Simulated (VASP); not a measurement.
# SiB4 (P6/mmm) in VASP: a series of runs

Runs on SiB4. Level: PBE. Tasks: single point.

Everything below comes from runs of VASP 6.6.1. Logs are shortened: lines on timing, memory, paths and dates and some standing lists are left out, and cuts for length are marked.

## (1) The cell of the first run

The structure is hexagonal, space group P6/mmm (No. 191). The conventional cell has a = 3.421 Å, b = 3.421 Å, c = 5.432 Å, α = 90.00°, β = 90.00°, γ = 120.00°. Within 3.6 Å of Si (site symmetry 6/mmm) lie 14 B at 2.72 to 3.21 Å and 6 Si at 3.42 Å. Within 2.3 Å of B (site symmetry 6/mmm) lie 6 B at 1.71 Å. B (site symmetry mmm) has 6 B at 1.71 Å within 2.3 Å.

The cell was generated, and may not be a known phase.

## (2) Single point, PBE

Contents of INCAR:

```
PREC = Accurate ; ENCUT = 500
EDIFF = 1E-6 ; ISMEAR = 0
SIGMA = 0.1 ; LREAL = False
LASPH = True ; NELM = 120
ALGO = Normal ; ISIF = 2
LWAVE = False ; LCHARG = True
GGA = PE ; LELF = True
LVHAR = True ; NBANDS = 16
GGA_COMPAT = False
```

Contents of KPOINTS:

```
regular mesh
0
Gamma
  6 6 4
```

Contents of POSCAR:

```
SiB4
1.0
    3.4213820074      0.0000000000      0.0000000000
   -1.7106910037      2.9630037345      0.0000000000
    0.0000000000      0.0000000000      5.4315955662
Si B
1 4
Direct
    0.0000000000      0.0000000000      0.5000000000
    0.0000000000      0.0000000000      0.0000000000
    0.5000084511      0.0000000000      0.0000000000
    0.0000000000      0.5000084511      0.0000000000
    0.4999915489      0.4999915489      0.0000000000
```

Potentials or basis: VASP PAW PBE potentials, release 64 (Si, B).

Run with:

```
> cat potpaw_PBE.64/Si/POTCAR potpaw_PBE.64/B/POTCAR > POTCAR
> mpirun -np 1 vasp_std > vasp.out
```

OUTCAR:

```text
PREC = Accurate
   ENCUT = 500
   EDIFF = 1E-6
   ISMEAR = 0
   LREAL = False
   LASPH = True
   NELM = 120
   ISIF = 2
   GGA = PE

 ion  position               nearest neighbor table
   1  0.000  0.000  0.500-
   2  0.000  0.000  0.000-   3 1.71   4 1.71   5 1.71   3 1.71   4 1.71   5 1.71
   3  0.500  0.000  0.000-   2 1.71   5 1.71   4 1.71   5 1.71   4 1.71   2 1.71
   4  0.000  0.500  0.000-   2 1.71   5 1.71   5 1.71   3 1.71   3 1.71   2 1.71
   5  0.500  0.500  0.000-   2 1.71   4 1.71   4 1.71   3 1.71   3 1.71   2 1.71

  LATTYP: Found a hexagonal cell.
 ALAT       =     3.4213820074
 C/A-ratio  =     1.5875443182

  Lattice vectors:

 A1 = (   3.4213820074,   0.0000000000,   0.0000000000)
 A2 = (  -1.7106910037,   2.9630037345,   0.0000000000)
 A3 = (   0.0000000000,   0.0000000000,   5.4315955662)

Analysis of symmetry for initial positions (statically):
=====================================================================
 Subroutine PRICEL returns:
 Original cell was already a primitive cell.

 Routine SETGRP: Setting up the symmetry group for a
 hexagonal supercell.

 Subroutine GETGRP returns: Found 12 space group operations
 (whereof 12 operations were pure point group operations)
 out of a pool of 24 trial point group operations.

The static configuration has the point symmetry D_3h.

Analysis of symmetry for dynamics (positions and initial velocities):
=====================================================================
 Subroutine PRICEL returns:
 Original cell was already a primitive cell.

 Routine SETGRP: Setting up the symmetry group for a
 hexagonal supercell.

 Subroutine GETGRP returns: Found 12 space group operations
 (whereof 12 operations were pure point group operations)
 out of a pool of 24 trial point group operations.

The dynamic configuration has the point symmetry D_3h.

 Subroutine INISYM returns: Found 12 space group operations
 (whereof 12 operations are pure point group operations),
 and found     1 'primitive' translations

----------------------------------------------------------------------------------------

                                     Primitive cell

[... 90 lines left out ...]
   ENCUT  =  500.0 eV  36.75 Ry    6.06 a.u.   6.24  6.24  9.90*2*pi/ulx,y,z
   NELM   =    120;   NELMIN=  2; NELMDL= -5     # of ELM steps
   EDIFF  = 0.1E-05   stopping-criterion for ELM
   LREAL  =      F    real-space projection
   EDIFFG = 0.1E-04   stopping-criterion for IOM
   NSW    =      0    number of steps for IOM
   IBRION =     -1    ionic relax: 0-MD 1-quasi-New 2-CG
   NFREE  =      0    steps in history (QN), initial steepest desc. (CG)
   ISIF   =      2    stress and relaxation
   ISYM   =      2    0-nonsym 1-usesym 2-fastsym
   POTIM  = 0.5000    time-step for ionic-motion
   TEBEG  =    0.0;   TEEND  =   0.0 temperature during run
   PSTRESS=    0.0 pullay stress
   NELECT =      16.0000    total number of electrons
   NUPDOWN=      -1.0000    fix difference up-down
   EMIN   =  10.00;   EMAX   =-10.00  energy-range for DOS
   EFERMI =   0.00;   METHOD = LEGACY
   ISMEAR =     0;   SIGMA  =   0.10  broadening in eV -4-tet -1-fermi 0-gaus
   EFERMI_NEDOS =   21; number of points for ismear=-14 and -15
   IALGO  =     38    algorithm
   IMIX   =      4    mixing-type and parameters
     AMIX     =   0.40;   BMIX     =  1.00
     AMIX_MAG =   1.60;   BMIX_MAG =  1.00
  volume/ion in A,a.u.               =      11.01        74.32
  Fermi-wavevector in a.u.,A,eV,Ry     =   1.084329  2.049085 15.997315  1.175769
  Thomas-Fermi vector in A             =   2.220416
   LORBIT       =      0    0 simple, 1 ext, 2 COOP (PROOUT), +10 PAW based schemes
   GGA     = PE    functional components
   LHFCALC =     F    Hartree Fock is set to
   AEXX    =    0.0000 exact exchange contribution
   IVDW    =     0    specifies the selected vdW correction
   LEPSILON=     F    determine dielectric tensor
   LRPA    =     F    only Hartree local field effects (RPA)
 non-spin polarized calculation
 Gauss-broadening in eV      SIGMA  =   0.10
  energy-cutoff  :      500.00
  volume of cell :       55.06
 maximum number of plane-waves:      1412
 NGX is ok and might be reduce to    28

 number of electron      16.0000001 magnetization

 Free energy of the ion-electron system (eV)
  ---------------------------------------------------
  ext. energy  EPLUGINS =         0.00000000
  ---------------------------------------------------
  free energy    TOTEN  =       -27.13847426 eV

  energy without entropy =      -27.12264047  energy(sigma->0) =      -27.13055737

 E-fermi :   5.9264     XC(G=0): -10.3073

 val. band max:        5.8539012202   @ k =   0.3333   0.1667   0.0000
 cond. band min:       5.9438046873   @ k =   0.3333   0.1667   0.0000
 fundamental gap:      0.0899034671
 Fermi energy:         5.9264132489

 k-point     1 :       0.0000    0.0000    0.0000
  band No.  band energies     occupation
      1     -11.1183      2.00000
      2      -2.7357      2.00000
      3      -2.7357      2.00000
      4      -2.6545      2.00000
      5      -2.6282      2.00000
      6      -2.3194      2.00000
[... 376 lines left out ...]
      3      -7.2386      2.00000
      4      -0.7138      2.00000
      5       2.2331      2.00000
      6       2.2331      2.00000
[... 8 lines left out ...]
     15      14.2350      0.00000
     16      14.6643      0.00000

------------------------ aborting loop because EDIFF is reached ----------------------------------------

  FORCE on cell =-STRESS in cart. coord.  units (eV):
  Direction    XX          YY          ZZ          XY          YZ          ZX
  --------------------------------------------------------------------------------------
  -------------------------------------------------------------------------------------
  Total        0.0143476      0.0143476     -0.0491235      0.0000000      0.0000000      0.0000000
  in kB        0.4174744      0.4174744     -1.4293502      0.0000000      0.0000000      0.0000000
  external PRESSURE =      -0.1981338 kB  Pullay stress =       0.0000000 kB

 VOLUME and BASIS-vectors are now :
 -----------------------------------------------------------------------------
  energy-cutoff  :      500.00
  volume of cell :       55.06
      direct lattice vectors                 reciprocal lattice vectors
     3.421382007  0.000000000  0.000000000     0.292279552  0.168747678  0.000000000
    -1.710691004  2.963003734  0.000000000     0.000000000  0.337495356  0.000000000
     0.000000000  0.000000000  5.431595566     0.000000000  0.000000000  0.184107964

 POSITION                                       TOTAL-FORCE (eV/Angst)
 -----------------------------------------------------------------------------------
      0.00000      0.00000      2.71580        -0.000000      0.000000      0.000000
      0.00000      0.00000      0.00000        -0.000000      0.000000      0.000000
      1.71072      0.00000      0.00000        -0.000771      0.000000      0.000000
     -0.85536      1.48153      0.00000         0.000386     -0.000668     -0.000000
      0.85533      1.48148      0.00000         0.000386      0.000668      0.000000
 -----------------------------------------------------------------------------------
    total drift:                               -0.000000     -0.000000     -0.000000

  FREE ENERGIE OF THE ION-ELECTRON SYSTEM (eV)
  ---------------------------------------------------
  free  energy   TOTEN  =       -27.1384742605 eV

  energy  without entropy=      -27.1226404745  energy(sigma->0) =      -27.13055737
```

OSZICAR:

```text
N       E                     dE             d eps       ncg     rms          rms(c)
DAV:   1     0.306610801469E+02    0.30661E+02   -0.68484E+03   672   0.857E+02
DAV:   2    -0.290352309702E+02   -0.59696E+02   -0.52488E+02   920   0.160E+02
DAV:   3    -0.312296786658E+02   -0.21944E+01   -0.21790E+01   912   0.285E+01
DAV:   4    -0.312445051659E+02   -0.14827E-01   -0.14821E-01   896   0.267E+00
DAV:   5    -0.312447321411E+02   -0.22698E-03   -0.22696E-03   944   0.304E-01    0.824E+00
DAV:   6    -0.275623819350E+02    0.36824E+01   -0.16588E+01   864   0.139E+01    0.420E+00
DAV:   7    -0.272459935896E+02    0.31639E+00   -0.33106E+00   760   0.591E+00    0.266E+00
DAV:   8    -0.271615223085E+02    0.84471E-01   -0.40686E-01   776   0.324E+00    0.775E-01
DAV:   9    -0.271388484584E+02    0.22674E-01   -0.77894E-02   800   0.122E+00    0.275E-01
DAV:  10    -0.271386381173E+02    0.21034E-03   -0.26678E-03   848   0.322E-01    0.830E-02
DAV:  11    -0.271384727904E+02    0.16533E-03   -0.40034E-04   816   0.107E-01    0.157E-02
DAV:  12    -0.271384733508E+02   -0.56042E-06   -0.10707E-05   912   0.212E-02    0.963E-03
DAV:  13    -0.271384752926E+02   -0.19418E-05   -0.29174E-06   848   0.999E-03    0.352E-03
DAV:  14    -0.271384742174E+02    0.10752E-05   -0.12127E-06   680   0.594E-03    0.472E-04
DAV:  15    -0.271384742605E+02   -0.43099E-07   -0.17906E-07   408   0.232E-03
   1 F= -.27138474E+02 E0= -.27130557E+02  d E =-.158338E-01
```

stdout:

```text
POSCAR found type information on POSCAR SiB
 POSCAR found :  2 types and       5 ions
 scaLAPACK will be used
 LDA part: xc-table for (Slater+PW92), standard interpolation
 POSCAR, INCAR and KPOINTS ok, starting setup
 FFT: planning ... GRIDC
 FFT: planning ... GRID_SOFT
 FFT: planning ... GRID
 WAVECAR not read
 entering main loop
```

Wall time 42 s (1 thread of Intel Xeon 8481C, shared host); peak memory 0.17 GiB.

Results:

```yaml
Free_energy: -27.1385 eV
Pressure: 0.0 GPa
Band_gap_on_the_k_mesh: zero (bands 8 and 9 overlap by 4.22 eV)
```

## (3) Single point, PBE

This run uses another cell than the first one, of 10.90 Å³/atom.

Contents of INCAR:

```
ALGO = Normal
EDIFF = 1E-6
ENCUT = 500
GGA = PE
GGA_COMPAT = F
ISIF = 2
ISMEAR = 0
LASPH = T
LCHARG = F
LREAL = F
LWAVE = F
NBANDS = 16
NELM = 120
PREC = Accurate
SIGMA = 0.1
```

Contents of KPOINTS:

```
k-points
0
Gamma
  12 12 8
```

Contents of POSCAR:

```
SiB4
1.0
    3.4226020237      0.0000000000      0.0000000000
   -1.7113010118      2.9640602995      0.0000000000
    0.0000000000      0.0000000000      5.3701637067
Si B
1 4
Direct
    0.0000000000      0.0000000000      0.5000000000
    0.0000000000      0.0000000000      0.0000000000
    0.5000000000      0.0000000000      0.0000000000
    0.0000000000      0.5000000000      0.0000000000
    0.5000000000      0.5000000000      0.0000000000
```

Potentials or basis: VASP PAW PBE potentials, release 64 (Si, B).

Run with:

```
> cat potpaw_PBE.64/Si/POTCAR potpaw_PBE.64/B/POTCAR > POTCAR
> mpirun -np 1 vasp_std > vasp.out
```

Run time: 74 s. Hardware: 1 thread of Intel Xeon 8481C, shared host; peak memory 0.21 GiB.

Results (log left out):

| Quantity | Value |
| --- | --- |
| Free energy | -27.2442 eV |
| Pressure | -0.1 GPa |
| Band gap on the k mesh | zero (bands 8 and 9 overlap by 4.66 eV) |

Levels at points of the mesh, in eV from the Fermi level:
| k point | band 4 | band 5 | band 6 | band 7 | band 8 | band 9 | band 10 | band 11 | band 12 | band 13 |
| --- | --- | --- | --- | --- | --- | --- | --- | --- | --- | --- |
| (0.00, 0.00, 0.00) | -8.75 | -8.71 | -8.27 | 0.76 | 1.07 | 1.07 | 2.08 | 4.30 | 4.30 | 5.40 |
| (0.50, 0.00, 0.00) | -8.90 | -5.80 | -5.16 | -4.13 | -2.59 | 2.48 | 2.64 | 3.27 | 3.27 | 3.35 |
| (0.00, 0.00, 0.50) | -8.84 | -8.75 | -5.09 | -1.24 | 1.13 | 1.13 | 1.22 | 3.95 | 3.95 | 4.17 |
| (0.50, 0.00, 0.50) | -8.88 | -7.41 | -5.18 | -1.75 | -0.30 | 0.84 | 1.37 | 2.73 | 3.26 | 3.28 |

The gap in the log of VASP goes by the Fermi energy; the results here count the filled bands.